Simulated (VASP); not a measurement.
# ScF3 (Pm-3m) in VASP: a series of runs, part 2 of 2

VASP 6.6.1. The steps go on from the part before.

### 3 Single point, LDA

This run uses another cell than the first one, of 15.68 Å³/atom.

The input, INCAR:

```
ALGO = Normal
EDIFF = 1E-6
ENCUT = 600
GGA_COMPAT = False
ISIF = 2
ISMEAR = -1
LASPH = True
LCHARG = False
LREAL = False
LWAVE = False
NBANDS = 24
NELM = 120
PREC = Accurate
SIGMA = 0.01
```

The input, KPOINTS:

```
k-points
0
Gamma
  6 6 6
```

The input, POSCAR:

```
ScF3
1.0
    3.9731640487      0.0000000000      0.0000000000
    0.0000000000      3.9731640487      0.0000000000
    0.0000000000      0.0000000000      3.9731640487
Sc F
1 3
Direct
    0.0000000000      0.0000000000      0.0000000000
    0.5000000000      0.0000000000      0.0000000000
    0.0000000000      0.5000000000      0.0000000000
    0.0000000000      0.0000000000      0.5000000000
```

Potentials or basis: VASP PAW LDA potentials, release 64 (Sc_sv, F).

The run is started by

```sh
> cat potpaw_LDA.64/Sc_sv/POTCAR potpaw_LDA.64/F/POTCAR > POTCAR
> mpirun -np 1 vasp_std > vasp.out
```

OUTCAR:

```text
EDIFF = 1E-6
   ENCUT = 600
   ISIF = 2
   ISMEAR = -1
   LASPH = True
   LREAL = False
   NELM = 120
   PREC = Accurate

 ion  position               nearest neighbor table
   1  0.000  0.000  0.000-   2 1.99   3 1.99   4 1.99   4 1.99   3 1.99   2 1.99
   2  0.500  0.000  0.000-   1 1.99   1 1.99
   3  0.000  0.500  0.000-   1 1.99   1 1.99
   4  0.000  0.000  0.500-   1 1.99   1 1.99

  LATTYP: Found a simple cubic cell.
 ALAT       =     3.9731640487

  Lattice vectors:

 A1 = (   3.9731640487,   0.0000000000,   0.0000000000)
 A2 = (   0.0000000000,   3.9731640487,   0.0000000000)
 A3 = (   0.0000000000,   0.0000000000,   3.9731640487)

Analysis of symmetry for initial positions (statically):
=====================================================================
 Subroutine PRICEL returns:
 Original cell was already a primitive cell.

 Routine SETGRP: Setting up the symmetry group for a
 simple cubic supercell.

 Subroutine GETGRP returns: Found 48 space group operations
 (whereof 48 operations were pure point group operations)
 out of a pool of 48 trial point group operations.

The static configuration has the point symmetry O_h .

Analysis of symmetry for dynamics (positions and initial velocities):
=====================================================================
 Subroutine PRICEL returns:
 Original cell was already a primitive cell.

 Routine SETGRP: Setting up the symmetry group for a
 simple cubic supercell.

 Subroutine GETGRP returns: Found 48 space group operations
 (whereof 48 operations were pure point group operations)
 out of a pool of 48 trial point group operations.

The dynamic configuration has the point symmetry O_h .

 Subroutine INISYM returns: Found 48 space group operations
 (whereof 48 operations are pure point group operations),
 and found     1 'primitive' translations
[... 109 lines left out ...]
   ISMEAR =    -1;   SIGMA  =   0.01  broadening in eV -4-tet -1-fermi 0-gaus
   EFERMI_NEDOS =   21; number of points for ismear=-14 and -15
   IALGO  =     38    algorithm
   IMIX   =      4    mixing-type and parameters
     AMIX     =   0.40;   BMIX     =  1.00
     AMIX_MAG =   1.60;   BMIX_MAG =  1.00
  volume/ion in A,a.u.               =      15.68       105.81
  Fermi-wavevector in a.u.,A,eV,Ry     =   1.308142  2.472031 23.282783  1.711236
  Thomas-Fermi vector in A             =   2.438829
   LORBIT       =      0    0 simple, 1 ext, 2 COOP (PROOUT), +10 PAW based schemes
   GGA     = CA    functional components
   LHFCALC =     F    Hartree Fock is set to
   AEXX    =    0.0000 exact exchange contribution
   IVDW    =     0    specifies the selected vdW correction
   LEPSILON=     F    determine dielectric tensor
   LRPA    =     F    only Hartree local field effects (RPA)
 non-spin polarized calculation
  energy-cutoff  :      600.00
  volume of cell :       62.72
 maximum number of plane-waves:      2176
 NGX is ok and might be reduce to    32

 number of electron      32.0000001 magnetization

 Free energy of the ion-electron system (eV)
  ---------------------------------------------------
  ext. energy  EPLUGINS =         0.00000000
  ---------------------------------------------------
  free energy    TOTEN  =       -29.59195577 eV

  energy without entropy =      -29.59195577  energy(sigma->0) =      -29.59195577

 E-fermi :  -3.4419     XC(G=0):  -9.0051

 val. band max:       -3.7295180097   @ k =   0.5000   0.5000   0.5000
 cond. band min:       2.6059072294   @ k =   0.0000   0.0000   0.0000
 fundamental gap:      6.3354252391
 Fermi energy:        -3.4418564106

 k-point     1 :       0.0000    0.0000    0.0000
  band No.  band energies     occupation
      1     -48.8058      2.00000
      2     -27.8734      2.00000
      3     -27.8734      2.00000
      4     -27.8734      2.00000
      5     -23.4463      2.00000
      6     -23.1595      2.00000
[... 529 lines left out ...]
     23      11.4724      0.00000
     24      11.4755      0.00000

------------------------ aborting loop because EDIFF is reached ----------------------------------------

  FORCE on cell =-STRESS in cart. coord.  units (eV):
  Direction    XX          YY          ZZ          XY          YZ          ZX
  --------------------------------------------------------------------------------------
  -------------------------------------------------------------------------------------
  Total        0.2385250      0.2385250      0.2385250      0.0000000      0.0000000     -0.0000000
  in kB        6.0930528      6.0930528      6.0930528      0.0000000      0.0000000     -0.0000000
  external PRESSURE =       6.0930528 kB  Pullay stress =       0.0000000 kB

 VOLUME and BASIS-vectors are now :
 -----------------------------------------------------------------------------
  energy-cutoff  :      600.00
  volume of cell :       62.72
      direct lattice vectors                 reciprocal lattice vectors
     3.973164049  0.000000000  0.000000000     0.251688576  0.000000000  0.000000000
     0.000000000  3.973164049  0.000000000     0.000000000  0.251688576  0.000000000
     0.000000000  0.000000000  3.973164049     0.000000000  0.000000000  0.251688576

 POSITION                                       TOTAL-FORCE (eV/Angst)
 -----------------------------------------------------------------------------------
      0.00000      0.00000      0.00000         0.000000      0.000000      0.000000
      1.98658      0.00000      0.00000         0.000000      0.000000      0.000000
      0.00000      1.98658      0.00000         0.000000      0.000000      0.000000
      0.00000      0.00000      1.98658         0.000000      0.000000      0.000000
 -----------------------------------------------------------------------------------
    total drift:                                0.000000      0.000000     -0.000000

  FREE ENERGIE OF THE ION-ELECTRON SYSTEM (eV)
  ---------------------------------------------------
  free  energy   TOTEN  =       -29.5919557665 eV

  energy  without entropy=      -29.5919557665  energy(sigma->0) =      -29.59195577
```

It took 16 s on 1 thread of Intel Xeon (Emerald Rapids), shared host; peak memory 0.17 GiB.

Results:

```
Free energy            : -29.5920 eV
Pressure               : 0.6 GPa
Band gap on the k mesh : 6.34 eV (least direct gap 6.87 eV)
```

Levels at points of the mesh, in eV from the valence-band top:
```csv
k point,band 14,band 15,band 16,band 17,band 18,band 19
"(0.00, 0.00, 0.00)",-0.53,-0.53,-0.53,6.34,6.34,6.34
"(0.50, 0.00, 0.00)",-0.75,-0.55,-0.55,6.38,7.31,7.31
"(0.50, 0.50, 0.00)",-1.01,-1.01,-0.01,7.36,7.36,8.04
"(0.50, 0.50, 0.50)",0.00,0.00,0.00,8.09,8.09,8.09
```

A k mesh can miss the band edges. LDA gaps usually lie below the measured ones, often by a third to a half.
